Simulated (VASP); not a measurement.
Here is a VASP 6.6.1 calculation.

File INCAR:

```
SYSTEM = LiBr
PREC = Accurate
ENCUT = 750
EDIFF = 1E-8
ISMEAR = 0
SIGMA = 0.01
LREAL = .FALSE.
LASPH = .TRUE.
NELM = 120
ALGO = Normal
ISIF = 3
LWAVE = .FALSE.
LCHARG = .TRUE.
GGA = PS
NBANDS = 12
IBRION = 6
NFREE = 2
POTIM = 0.015
NSW = 1
GGA_COMPAT = .FALSE.
```

The input KPOINTS:

```
Automatic mesh
0
G
  8 8 8
  0 0 0
```

Contents of POSCAR:

```
LiBr
1.0
    0.0000000000      2.6289389158      2.6289389158
    2.6289389158      0.0000000000      2.6289389158
    2.6289389158      2.6289389158      0.0000000000
Li Br
1 1
Direct
    0.0000000000      0.0000000000      0.0000000000
    0.5000000000      0.5000000000      0.5000000000
```

Potentials or basis: VASP PAW PBE potentials, release 64 (Li_sv, Br).

Launch:

```bash
$ cat potpaw_PBE.64/Li_sv/POTCAR potpaw_PBE.64/Br/POTCAR > POTCAR
$ mpirun -np 1 vasp_std > vasp.out
```

Task: Estimate the elastic constants C11, C12, C44.

Result: 81, 22, 24 GPa.

Task: Predict the Voigt bulk modulus.

Result: 42 GPa.

Task: Estimate the highest phonon frequency at Γ, LO-TO splitting left out.

Result: 231 cm⁻¹.

Elastic tensor in Voigt notation (GPa, in the Cartesian axes of the cell as first typed):
```
81 22 22  0  0  0
22 81 22  0  0  0
22 22 81  0  0  0
 0  0  0 24  0  0
 0  0  0  0 24  0
 0  0  0  0  0 24
```

Note on the elastic constants: the cell is under a pressure of 3.0 GPa, the mean of the first three numbers on the first "in kB" line of OUTCAR. By the convention of its IBRION = 6 tables, VASP leaves the pressure out of the nine constants of the upper-left block (C11, C12, …, C33). The slopes of stress against strain, which give the moduli and decide stability, include it. So 3.0 GPa was added to those nine, and the others, such as C44, are unchanged. That makes C11 81 GPa in place of 78, and the Voigt bulk modulus 42 GPa in place of 39.

Caveat: the cell is under stress, which shifts elastic constants; the PAW data sets were made with another functional, which shifts forces and pressure a little.

Run time: the PBEsol elastic-constant run behind this (2 atoms in its input) took 6.3 min (wall time) on one MPI rank of Intel Xeon Platinum 8559C (Emerald Rapids). The host was shared, so the time is rough.
